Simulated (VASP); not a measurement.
# InSe2 (P4/nmm) in VASP: notebook

The runs below take InSe2 through single point, with PBE.

Program: VASP 6.6.1. These are calculated values, not measurements. Logs are shortened: lines on timing, memory, paths and dates and some standing lists are left out, and cuts for length are marked.

### Step 1. The cell of the first run

The structure is tetragonal, space group P4/nmm (No. 129). Conventional cell: a = 3.742 Å, b = 3.742 Å, c = 10.837 Å, α = 90.00°, β = 90.00°, γ = 90.00°. In (site symmetry 4mm) has 9 Se at 2.75 to 3.72 Å and 4 In at 3.74 Å within 3.8 Å. Within 4.0 Å of Se (site symmetry 4mm) lie 5 In at 2.75 to 3.66 Å and 8 Se at 3.74 to 3.93 Å. Se (site symmetry -4m2) has 4 Se at 2.65 Å within 3.5 Å.

### Step 2. Single point, PBE (25.29 Å³/atom)

The input, INCAR:

```
ALGO = Normal
EDIFF = 1E-6
ENCUT = 500
GGA = PE
GGA_COMPAT = False
ISIF = 2
ISMEAR = 0
LASPH = True
LCHARG = False
LREAL = False
LWAVE = False
NBANDS = 34
NELM = 120
PREC = Accurate
SIGMA = 0.15
```

The input, KPOINTS:

```
k-points
0
Gamma
  12 12 6
```

The input, POSCAR:

```
InSe2
1.0
    3.7420641676      0.0000000000      0.0000000000
    0.0000000000      3.7420641676      0.0000000000
    0.0000000000      0.0000000000     10.8366436228
In Se
2 4
Direct
    0.0000000000      0.5000000000      0.7035891433
    0.5000000000      0.0000000000      0.2964108567
    0.0000000000      0.5000000000      0.3657763741
    0.5000000000      0.0000000000      0.6342236259
    0.0000000000      0.0000000000      0.0000000000
    0.5000000000      0.5000000000      0.0000000000
```

Potentials or basis: VASP PAW PBE potentials, release 64 (In_d, Se).

Command:

```bash
> cat potpaw_PBE.64/In_d/POTCAR potpaw_PBE.64/Se/POTCAR > POTCAR
> mpirun -np 1 vasp_std > vasp.out
```

OUTCAR:

```text
EDIFF = 1E-6
   ENCUT = 500
   GGA = PE
   ISIF = 2
   ISMEAR = 0
   LASPH = True
   LREAL = False
   NELM = 120
   PREC = Accurate

 ion  position               nearest neighbor table
   1  0.000  0.500  0.704-   4 2.75   4 2.75   4 2.75   4 2.75
   2  0.500  0.000  0.296-   3 2.75   3 2.75   3 2.75   3 2.75
   3  0.000  0.500  0.366-   2 2.75   2 2.75   2 2.75   2 2.75
   4  0.500  0.000  0.634-   1 2.75   1 2.75   1 2.75   1 2.75
   5  0.000  0.000  0.000-   6 2.65   6 2.65   6 2.65   6 2.65
   6  0.500  0.500  0.000-   5 2.65   5 2.65   5 2.65   5 2.65

  LATTYP: Found a simple tetragonal cell.
 ALAT       =     3.7420641676
 C/A-ratio  =     2.8959000000

  Lattice vectors:

 A1 = (   3.7420641676,   0.0000000000,   0.0000000000)
 A2 = (   0.0000000000,   3.7420641676,   0.0000000000)
 A3 = (   0.0000000000,   0.0000000000,  10.8366436228)

Analysis of symmetry for initial positions (statically):
=====================================================================
 Subroutine PRICEL returns:
 Original cell was already a primitive cell.

 Routine SETGRP: Setting up the symmetry group for a
 simple tetragonal supercell.

 Subroutine GETGRP returns: Found 16 space group operations
 (whereof  8 operations were pure point group operations)
 out of a pool of 16 trial point group operations.

The static configuration has the point symmetry D_2d.
 The point group associated with its full space group is D_4h.

Analysis of symmetry for dynamics (positions and initial velocities):
=====================================================================
 Subroutine PRICEL returns:
 Original cell was already a primitive cell.

 Routine SETGRP: Setting up the symmetry group for a
 simple tetragonal supercell.

 Subroutine GETGRP returns: Found 16 space group operations
 (whereof  8 operations were pure point group operations)
 out of a pool of 16 trial point group operations.

The dynamic configuration has the point symmetry D_2d.
 The point group associated with its full space group is D_4h.

 Subroutine INISYM returns: Found 16 space group operations
 (whereof  8 operations are pure point group operations),
 and found     1 'primitive' translations

----------------------------------------------------------------------------------------

                                     Primitive cell

  volume of cell :     151.7460

  direct lattice vectors                    reciprocal lattice vectors
     3.742064168  0.000000000  0.000000000     0.267232189  0.000000000  0.000000000
     0.000000000  3.742064168  0.000000000     0.000000000  0.267232189  0.000000000
     0.000000000  0.000000000 10.836643623     0.000000000  0.000000000  0.092279495

  length of vectors
     3.742064168  3.742064168 10.836643623     0.267232189  0.267232189  0.092279495

  position of ions in fractional coordinates (direct lattice)
     0.000000000  0.500000000  0.703589143
     0.500000000  0.000000000  0.296410857
     0.000000000  0.500000000  0.365776374
     0.500000000  0.000000000  0.634223626
     0.000000000  0.000000000  0.000000000
     0.500000000  0.500000000  0.000000000

  ion indices of the primitive-cell ions
   primitive index   ion index
                 1           1
                 2           2
                 3           3
                 4           4
                 5           5
                 6           6

----------------------------------------------------------------------------------------

 KPOINTS: k-points

Automatic generation of k-mesh.
 Grid dimensions read from file:
 generate k-points for:   12   12    6

 Generating k-lattice:

  Cartesian coordinates                     Fractional coordinates (reciprocal lattice)
     0.022269349  0.000000000  0.000000000     0.083333333  0.000000000  0.000000000
     0.000000000  0.022269349  0.000000000     0.000000000  0.083333333  0.000000000
     0.000000000  0.000000000  0.015379916     0.000000000  0.000000000  0.166666667

  Length of vectors
     0.022269349  0.022269349  0.015379916

  Shift w.r.t. Gamma in fractional coordinates (k-lattice)
     0.000000000  0.000000000  0.000000000

 Subroutine IBZKPT returns following result:
 ===========================================

 Found    112 irreducible k-points:

 Following reciprocal coordinates:
            Coordinates               Weight
  0.000000  0.000000  0.000000      1.000000
  0.083333  0.000000  0.000000      4.000000
  0.166667  0.000000  0.000000      4.000000
  0.250000  0.000000  0.000000      4.000000
  0.333333  0.000000  0.000000      4.000000
  0.416667  0.000000  0.000000      4.000000
[... 16 lines left out ...]
  0.333333  0.333333  0.000000      4.000000
  0.416667  0.333333  0.000000      8.000000
 [... further k-points ...]
   k-points           NKPTS =    112   k-points in BZ     NKDIM =    112   number of bands    NBANDS=     34
   number of dos      NEDOS =    301   number of ions     NIONS =      6
   total plane-waves  NPLWV =  62720
   dimension x,y,z NGX =    28 NGY =   28 NGZ =   80
   dimension x,y,z NGXF=    56 NGYF=   56 NGZF=  160
   ions per type =               2   4
   NGX,Y,Z   is equivalent  to a cutoff of  12.44, 12.44, 12.27 a.u.
   NGXF,Y,Z  is equivalent  to a cutoff of  24.88, 24.88, 24.55 a.u.
 SYSTEM =  unknown system
   PREC   = accura    normal or accurate (medium, high low for compatibility)
   ISTART =      0    job   : 0-new  1-cont  2-samecut
   ICHARG =      2    charge: 1-file 2-atom 10-const
   ISPIN  =      1    spin polarized calculation?
   LNONCOLLINEAR =      F non collinear calculations
   LSORBIT =      F    spin-orbit coupling
   LASPH  =      T    aspherical Exc in radial PAW
   ENCUT  =  500.0 eV  36.75 Ry    6.06 a.u.   6.82  6.82 19.76*2*pi/ulx,y,z
   NELM   =    120;   NELMIN=  2; NELMDL= -5     # of ELM steps
   EDIFF  = 0.1E-05   stopping-criterion for ELM
   LREAL  =      F    real-space projection
   EDIFFG = 0.1E-04   stopping-criterion for IOM
   NSW    =      0    number of steps for IOM
   IBRION =     -1    ionic relax: 0-MD 1-quasi-New 2-CG
   NFREE  =      0    steps in history (QN), initial steepest desc. (CG)
   ISIF   =      2    stress and relaxation
   ISYM   =      2    0-nonsym 1-usesym 2-fastsym
   POTIM  = 0.5000    time-step for ionic-motion
   TEBEG  =    0.0;   TEEND  =   0.0 temperature during run
   PSTRESS=    0.0 pullay stress
   NELECT =      50.0000    total number of electrons
   NUPDOWN=      -1.0000    fix difference up-down
   EMIN   =  10.00;   EMAX   =-10.00  energy-range for DOS
   EFERMI =   0.00;   METHOD = LEGACY
   ISMEAR =     0;   SIGMA  =   0.15  broadening in eV -4-tet -1-fermi 0-gaus
   EFERMI_NEDOS =   21; number of points for ismear=-14 and -15
   IALGO  =     38    algorithm
   IMIX   =      4    mixing-type and parameters
     AMIX     =   0.40;   BMIX     =  1.00
     AMIX_MAG =   1.60;   BMIX_MAG =  1.00
  volume/ion in A,a.u.               =      25.29       170.67
  Fermi-wavevector in a.u.,A,eV,Ry     =   1.130730  2.136771 17.395747  1.278551
  Thomas-Fermi vector in A             =   2.267428
   LORBIT       =      0    0 simple, 1 ext, 2 COOP (PROOUT), +10 PAW based schemes
   GGA     = PE    functional components
   LHFCALC =     F    Hartree Fock is set to
   AEXX    =    0.0000 exact exchange contribution
   IVDW    =     0    specifies the selected vdW correction
   LEPSILON=     F    determine dielectric tensor
   LRPA    =     F    only Hartree local field effects (RPA)
 non-spin polarized calculation
 Gauss-broadening in eV      SIGMA  =   0.15
  energy-cutoff  :      500.00
  volume of cell :      151.75
 maximum number of plane-waves:      3884
 NGX is ok and might be reduce to    28

 number of electron      50.0000020 magnetization

 Free energy of the ion-electron system (eV)
  ---------------------------------------------------
  ext. energy  EPLUGINS =         0.00000000
  ---------------------------------------------------
  free energy    TOTEN  =       -19.94432293 eV

  energy without entropy =      -19.91618838  energy(sigma->0) =      -19.93025565

 E-fermi :   5.0389     XC(G=0):  -9.5947

 val. band max:        5.0327120929   @ k =   0.1667   0.0833   0.5000
 cond. band min:       5.0422839364   @ k =   0.1667   0.0833   0.3333
 fundamental gap:      0.0095718435
 Fermi energy:         5.0388635078

 k-point     1 :       0.0000    0.0000    0.0000
  band No.  band energies     occupation
      1     -10.7030      2.00000
      2     -10.1178      2.00000
      3     -10.1142      2.00000
      4      -9.8384      2.00000
      5      -9.8376      2.00000
      6      -9.7864      2.00000
[... 26 lines left out ...]
     33      10.7169      0.00000
     34      11.7611      0.00000

 k-point     2 :       0.0833    0.0000    0.0000
  band No.  band energies     occupation
      1     -10.6399      2.00000
      2     -10.1034      2.00000
      3     -10.0972      2.00000
      4      -9.8331      2.00000
      5      -9.8321      2.00000
      6      -9.7911      2.00000
[... 26 lines left out ...]
     33      10.7472      0.00000
     34      11.2677      0.00000

 k-point     3 :       0.1667    0.0000    0.0000
  band No.  band energies     occupation
      1     -10.4521      2.00000
      2     -10.0656      2.00000
      3     -10.0523      2.00000
      4      -9.8233      2.00000
      5      -9.8231      2.00000
      6      -9.7993      2.00000
[... 26 lines left out ...]
     33      10.3540      0.00000
     34      11.2631      0.00000
[... 704 lines left out ...]
 k-point    23 :       0.3333    0.3333    0.0000
  band No.  band energies     occupation
      1     -10.1656      2.00000
      2     -10.1626      2.00000
      3      -9.8367      2.00000
      4      -9.8294      2.00000
      5      -9.8263      2.00000
      6      -9.8188      2.00000
[... 26 lines left out ...]
     33      10.8563      0.00000
     34      10.9462      0.00000

 k-point    24 :       0.4167    0.3333    0.0000
  band No.  band energies     occupation
      1     -10.2094      2.00000
      2     -10.2075      2.00000
      3      -9.8383      2.00000
      4      -9.8358      2.00000
      5      -9.8246      2.00000
      6      -9.8219      2.00000
[... 26 lines left out ...]
     33      10.6603      0.00000
     34      10.7564      0.00000

 [... further k-points ...]

------------------------ aborting loop because EDIFF is reached ----------------------------------------

  FORCE on cell =-STRESS in cart. coord.  units (eV):
  Direction    XX          YY          ZZ          XY          YZ          ZX
  --------------------------------------------------------------------------------------
  -------------------------------------------------------------------------------------
  Total        6.4559554      6.4559554     -2.3232318      0.0000000     -0.0000000      0.0000000
  in kB       68.1638088     68.1638088    -24.5293411      0.0000000     -0.0000000      0.0000000
  external PRESSURE =      37.2660922 kB  Pullay stress =       0.0000000 kB

 VOLUME and BASIS-vectors are now :
 -----------------------------------------------------------------------------
  energy-cutoff  :      500.00
  volume of cell :      151.75
      direct lattice vectors                 reciprocal lattice vectors
     3.742064168  0.000000000  0.000000000     0.267232189  0.000000000  0.000000000
     0.000000000  3.742064168  0.000000000     0.000000000  0.267232189  0.000000000
     0.000000000  0.000000000 10.836643623     0.000000000  0.000000000  0.092279495

 POSITION                                       TOTAL-FORCE (eV/Angst)
 -----------------------------------------------------------------------------------
      0.00000      1.87103      7.62454         0.000000     -0.000000      0.324198
      1.87103      0.00000      3.21210         0.000000     -0.000000     -0.324198
      0.00000      1.87103      3.96379         0.000000      0.000000     -0.047353
      1.87103      0.00000      6.87286         0.000000     -0.000000      0.047353
      0.00000      0.00000      0.00000         0.000000      0.000000      0.000000
      1.87103      1.87103      0.00000         0.000000     -0.000000      0.000000
 -----------------------------------------------------------------------------------
    total drift:                                0.000000      0.000000      0.000000

  FREE ENERGIE OF THE ION-ELECTRON SYSTEM (eV)
  ---------------------------------------------------
  free  energy   TOTEN  =       -19.9443229255 eV

  energy  without entropy=      -19.9161883759  energy(sigma->0) =      -19.93025565
```

It took 13 min on 1 thread of Oxide Virtual Turin-like, shared host; peak memory 0.51 GiB.

Results:

- Free energy: -19.9443 eV
- Pressure: 3.7 GPa
- Largest force: 0.324 eV/Å
- Band gap on the k mesh: zero (bands 25 and 26 overlap by 2.33 eV)

Forces in eV/Å, atoms in the order of the input:
```
In   0.000  0.000  0.324
In   0.000  0.000 -0.324
Se   0.000  0.000 -0.047
Se   0.000  0.000  0.047
Se   0.000  0.000  0.000
Se   0.000  0.000  0.000
```

Levels at points of the mesh, in eV from the Fermi level:
```csv
k point,band 22,band 23,band 24,band 25,band 26,band 27,band 28,band 29
"(0.00, 0.00, 0.00)",-2.22,-2.22,-1.84,-0.04,0.63,2.72,2.75,3.57
"(0.50, 0.00, 0.00)",-1.89,-1.22,-1.22,-1.16,-1.16,0.89,0.89,2.85
"(0.50, 0.50, 0.00)",-3.64,-1.79,-1.79,-1.66,-1.66,2.35,2.35,3.35
"(0.00, 0.00, 0.50)",-2.21,-2.21,-1.60,-0.04,0.63,1.57,3.52,3.57
"(0.50, 0.00, 0.50)",-1.89,-1.25,-1.25,-1.16,-1.16,0.50,0.50,3.08
"(0.50, 0.50, 0.50)",-3.60,-1.84,-1.84,-1.76,-1.76,2.67,2.67,3.96
```

Caveat: the stress differs along the axes, from -2 to 7 GPa; spin-orbit coupling is left out, which moves the levels of the heavy elements.

### Step 3. Single point, PBE (23.72 Å³/atom)

This run uses another cell than the first one, of 23.72 Å³/atom.

The input, INCAR:

```
SYSTEM = InSe2
ALGO = Normal
EDIFF = 1E-6
ENCUT = 500
GGA = PE
GGA_COMPAT = .FALSE.
ISIF = 2
ISMEAR = 0
LASPH = .TRUE.
LCHARG = .FALSE.
LREAL = .FALSE.
LWAVE = .FALSE.
NBANDS = 34
NELM = 120
PREC = Accurate
SIGMA = 0.15
```

The input, KPOINTS:

```
k-points
0
G
  12 12 6
  0 0 0
```

POSCAR, as its differences from that of step 2:

```diff
@@ -2,5 +2,5 @@
 1.0
-    3.7420641676      0.0000000000      0.0000000000
-    0.0000000000      3.7420641676      0.0000000000
-    0.0000000000      0.0000000000     10.8366436228
+    4.0364022971      0.0000000000      0.0000000000
+    0.0000000000      4.0364022971      0.0000000000
+    0.0000000000      0.0000000000      8.7363891319
 In Se
```

Potentials or basis: VASP PAW PBE potentials, release 64 (In_d, Se).

Command:

```bash
> cat potpaw_PBE.64/In_d/POTCAR potpaw_PBE.64/Se/POTCAR > POTCAR
> mpirun -np 1 vasp_std > vasp.out
```

Run time: 7 min. Hardware: 1 thread of Oxide Virtual Turin-like, shared host; peak memory 0.48 GiB.

The run converged. Its results:

```yaml
Free_energy: -19.9728 eV
Pressure: -1.0 GPa
Largest_force: 0.364 eV/Å
Band_gap_on_the_k_mesh: zero (bands 25 and 26 overlap by 2.02 eV)
```

Forces in eV/Å, atoms in the order of the input:
```
In   0.000  0.000 -0.364
In   0.000  0.000  0.364
Se   0.000  0.000  0.019
Se   0.000  0.000 -0.019
Se   0.000  0.000  0.000
Se   0.000  0.000  0.000
```

Stress tensor (GPa, compression positive):
```
-3.39  0.00  0.00
 0.00 -3.39  0.00
 0.00  0.00  3.76
```

Levels at points of the mesh, in eV from the Fermi level:
```
           k point  band 22  band 23  band 24  band 25  band 26  band 27  band 28  band 29
(0.00, 0.00, 0.00)    -2.01    -1.33    -1.33    -0.06     0.79     2.30     2.30     4.07
(0.50, 0.00, 0.00)    -1.81    -0.95    -0.95    -0.84    -0.84     1.95     1.95     3.27
(0.50, 0.50, 0.00)    -3.66    -0.93    -0.93    -0.36    -0.36     3.35     3.35     3.70
(0.00, 0.00, 0.50)    -1.16    -1.16    -0.07     0.10     1.04     2.31     2.31     2.92
(0.50, 0.00, 0.50)    -1.72    -0.89    -0.89    -0.21    -0.21     1.44     1.44     3.68
(0.50, 0.50, 0.50)    -3.06    -1.50    -1.50    -1.19    -1.19     3.70     3.70     4.78
```

Caveat: the stress differs along the axes, from -3 to 4 GPa; spin-orbit coupling is left out, which moves the levels of the heavy elements.

(Part 1 of 2 ends here.)

The gap in the log of VASP goes by the Fermi energy; the results here count the filled bands.